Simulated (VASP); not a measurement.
# CdTe (gw) (Imm2) in VASP: single point with PBEsol

Aim: the single point of CdTe (gw) with PBEsol.

All numbers are computed with VASP 6.6.1; they aren't measurements. Logs are shortened: lines on timing, memory, paths and dates and some standing lists are left out, and cuts for length are marked.

### 1 The cell of the first run

Symmetry: Imm2, No. 44, orthorhombic system. Conventional cell: a = 4.544 Å, b = 4.589 Å, c = 6.535 Å, α = 90.00°, β = 90.00°, γ = 90.00°. Cd (site symmetry mm2) has 4 Te at 2.81 Å within 3.7 Å. Within 3.7 Å of Te (site symmetry mm2) lie 4 Cd at 2.81 Å.

### 2 Single point, PBEsol

Contents of INCAR:

```
SYSTEM = CdTe
ALGO = Normal ; EDIFF = 1E-6
ENCUT = 500 ; GGA = PS
GGA_COMPAT = .False. ; ISIF = 2
ISMEAR = 0 ; LASPH = .True.
LCHARG = .False. ; LREAL = .False.
LWAVE = .False. ; NBANDS = 16
NELM = 120 ; PREC = Accurate
SIGMA = 0.01
```

Contents of KPOINTS:

```
k-points
0
Gamma
  4 4 4
  0 0 0
```

Contents of POSCAR:

```
CdTe
1.0
   -0.0158867496      3.2287086419      3.2673714628
    3.2287086419     -0.0158867496      3.2673714628
    3.2128218923      3.2128218923      0.0000000000
Cd Te
1 1
Direct
   -0.0009863575     -0.0009863575      0.0009863575
    0.2509863575      0.2509863575      0.2490136425
```

Potentials or basis: VASP PAW PBE potentials, release 64 (Cd, Te).

Run with:

```console
$ cat potpaw_PBE.64/Cd/POTCAR potpaw_PBE.64/Te/POTCAR > POTCAR
$ mpirun -np 1 vasp_std > vasp.out
```

OUTCAR:

```text
SYSTEM = CdTe
   EDIFF = 1E-6
   ENCUT = 500
   GGA = PS
   ISIF = 2
   ISMEAR = 0
   LASPH = .True.
   LREAL = .False.
   NELM = 120
   PREC = Accurate

 ion  position               nearest neighbor table
   1  0.999  0.999  0.001-   2 2.81   2 2.81   2 2.81   2 2.81
   2  0.251  0.251  0.249-   1 2.81   1 2.81   1 2.81   1 2.81

  LATTYP: Found a body centered orthorhombic cell.
 ALAT       =     4.5436162936
 B/A-ratio  =     1.0098895925
 C/A-ratio  =     1.4382250840

  Lattice vectors:

 A1 = (  -3.2287086419,   0.0158867496,   3.2673714628)
 A2 = (   3.2287086419,  -0.0158867496,   3.2673714628)
 A3 = (  -0.0158867496,   3.2287086419,  -3.2673714628)

Analysis of symmetry for initial positions (statically):
=====================================================================
 Subroutine PRICEL returns:
 Original cell was already a primitive cell.

 Routine SETGRP: Setting up the symmetry group for a
 body centered orthorhombic supercell.

 Subroutine GETGRP returns: Found  4 space group operations
 (whereof  4 operations were pure point group operations)
 out of a pool of  8 trial point group operations.

The static configuration has the point symmetry C_2v.

Analysis of symmetry for dynamics (positions and initial velocities):
=====================================================================
 Subroutine PRICEL returns:
 Original cell was already a primitive cell.

 Routine SETGRP: Setting up the symmetry group for a
 body centered orthorhombic supercell.

 Subroutine GETGRP returns: Found  4 space group operations
 (whereof  4 operations were pure point group operations)
 out of a pool of  8 trial point group operations.

The dynamic configuration has the point symmetry C_2v.

 Subroutine INISYM returns: Found  4 space group operations
 (whereof  4 operations are pure point group operations),
 and found     1 'primitive' translations

----------------------------------------------------------------------------------------

                                     Primitive cell

  volume of cell :      68.1202

  direct lattice vectors                    reciprocal lattice vectors
    -0.015886750  3.228708642  3.267371463    -0.154102419  0.154102419  0.153028208
     3.228708642 -0.015886750  3.267371463     0.154102419 -0.154102419  0.153028208
     3.212821892  3.212821892  0.000000000     0.155626430  0.155626430 -0.153028208

  length of vectors
     4.593531121  4.593531121  4.543616294     0.266294468  0.266294468  0.268061194

  position of ions in fractional coordinates (direct lattice)
[... 72 lines left out ...]
   EDIFF  = 0.1E-05   stopping-criterion for ELM
   LREAL  =      F    real-space projection
   EDIFFG = 0.1E-04   stopping-criterion for IOM
   NSW    =      0    number of steps for IOM
   IBRION =     -1    ionic relax: 0-MD 1-quasi-New 2-CG
   NFREE  =      0    steps in history (QN), initial steepest desc. (CG)
   ISIF   =      2    stress and relaxation
   ISYM   =      2    0-nonsym 1-usesym 2-fastsym
   POTIM  = 0.5000    time-step for ionic-motion
   TEBEG  =    0.0;   TEEND  =   0.0 temperature during run
   PSTRESS=    0.0 pullay stress
   NELECT =      18.0000    total number of electrons
   NUPDOWN=      -1.0000    fix difference up-down
   EMIN   =  10.00;   EMAX   =-10.00  energy-range for DOS
   EFERMI =   0.00;   METHOD = LEGACY
   ISMEAR =     0;   SIGMA  =   0.01  broadening in eV -4-tet -1-fermi 0-gaus
   EFERMI_NEDOS =   21; number of points for ismear=-14 and -15
   IALGO  =     38    algorithm
   IMIX   =      4    mixing-type and parameters
     AMIX     =   0.40;   BMIX     =  1.00
     AMIX_MAG =   1.60;   BMIX_MAG =  1.00
  volume/ion in A,a.u.               =      34.06       229.85
  Fermi-wavevector in a.u.,A,eV,Ry     =   1.050527  1.985208 15.015476  1.103606
  Thomas-Fermi vector in A             =   2.185533
   LORBIT       =      0    0 simple, 1 ext, 2 COOP (PROOUT), +10 PAW based schemes
   GGA     = PS    functional components
   LHFCALC =     F    Hartree Fock is set to
   AEXX    =    0.0000 exact exchange contribution
   IVDW    =     0    specifies the selected vdW correction
   LEPSILON=     F    determine dielectric tensor
   LRPA    =     F    only Hartree local field effects (RPA)
 non-spin polarized calculation
 Gauss-broadening in eV      SIGMA  =   0.01
  energy-cutoff  :      500.00
  volume of cell :       68.12
 maximum number of plane-waves:      1759
 NGX is ok and might be reduce to    36
   NGX = 17   NGY = 17   NGZ = 17

 number of electron      17.9999997 magnetization

 Free energy of the ion-electron system (eV)
  ---------------------------------------------------
  ext. energy  EPLUGINS =         0.00000000
  ---------------------------------------------------
  free energy    TOTEN  =        -5.42180722 eV

  energy without entropy =       -5.42180722  energy(sigma->0) =       -5.42180722

 E-fermi :   2.3241     XC(G=0):  -8.7635

 val. band max:        2.2715260015   @ k =   0.0000   0.0000   0.0000
 cond. band min:       2.8751523048   @ k =   0.0000   0.0000   0.0000
 fundamental gap:      0.6036263033
 Fermi energy:         2.3241414322

 k-point     1 :       0.0000    0.0000    0.0000
  band No.  band energies     occupation
      1      -8.9703      2.00000
      2      -6.0554      2.00000
      3      -6.0538      2.00000
      4      -6.0509      2.00000
      5      -5.7929      2.00000
      6      -5.7908      2.00000
[... 319 lines left out ...]
      3      -5.9222      2.00000
      4      -5.8219      2.00000
      5      -5.7924      2.00000
      6      -5.2155      2.00000
[... 8 lines left out ...]
     15      13.3654      0.00000
     16      13.4711      0.00000

------------------------ aborting loop because EDIFF is reached ----------------------------------------

  FORCE on cell =-STRESS in cart. coord.  units (eV):
  Direction    XX          YY          ZZ          XY          YZ          ZX
  --------------------------------------------------------------------------------------
  -------------------------------------------------------------------------------------
  Total        0.2524628      0.2524628      0.1627424      0.0814106      0.0000000      0.0000000
  in kB        5.9378915      5.9378915      3.8276786      1.9147670      0.0000000      0.0000000
  external PRESSURE =       5.2344872 kB  Pullay stress =       0.0000000 kB

 VOLUME and BASIS-vectors are now :
 -----------------------------------------------------------------------------
  energy-cutoff  :      500.00
  volume of cell :       68.12
      direct lattice vectors                 reciprocal lattice vectors
    -0.015886750  3.228708642  3.267371463    -0.154102419  0.154102419  0.153028208
     3.228708642 -0.015886750  3.267371463     0.154102419 -0.154102419  0.153028208
     3.212821892  3.212821892  0.000000000     0.155626430  0.155626430 -0.153028208

 POSITION                                       TOTAL-FORCE (eV/Angst)
 -----------------------------------------------------------------------------------
      3.21282      3.21282      6.52830        -0.000000     -0.000000      0.000468
      1.60641      1.60641      1.64013         0.000000      0.000000     -0.000468
 -----------------------------------------------------------------------------------
    total drift:                                0.000000      0.000000     -0.000128

  FREE ENERGIE OF THE ION-ELECTRON SYSTEM (eV)
  ---------------------------------------------------
  free  energy   TOTEN  =        -5.4218072162 eV

  energy  without entropy=       -5.4218072162  energy(sigma->0) =       -5.42180722
```

It took 22 s on 1 thread of Intel Xeon Platinum 8488C (Sapphire Rapids), shared host; peak memory 0.21 GiB.

Results:

| Property | Result |
| --- | --- |
| Free energy | -5.4218 eV |
| Pressure | 0.5 GPa |
| Band gap on the k mesh | 0.60 eV, direct |

Stress tensor (GPa, compression positive):
```
0.59 0.19 0.00
0.19 0.59 0.00
0.00 0.00 0.38
```

Levels at points of the mesh, in eV from the valence-band top:
```
           k point  band 6  band 7  band 8  band 9  band 10  band 11  band 12  band 13
(0.00, 0.00, 0.00)   -8.06   -0.07   -0.05    0.00     0.60     4.44     4.49     4.53
(0.50, 0.00, 0.00)   -7.72   -4.53   -0.86   -0.76     1.71     5.06     5.13     6.89
(0.50, 0.50, 0.00)   -7.59   -4.44   -1.94   -1.85     2.44     2.63     8.62     9.00
(0.00, 0.00, 0.50)   -7.71   -4.51   -0.85   -0.83     1.64     5.02     5.08     6.87
(0.50, 0.00, 0.50)   -7.57   -4.38   -1.95   -1.94     2.42     2.51     8.69     8.96
```

Caveat: the k points lie up to 0.42 Å⁻¹ apart; the PAW data sets were made with another functional, which shifts forces and pressure a little; spin-orbit coupling is left out, which moves the levels of the heavy elements. Expect the measured gap to be larger: semilocal functionals such as PBEsol lack the derivative discontinuity.
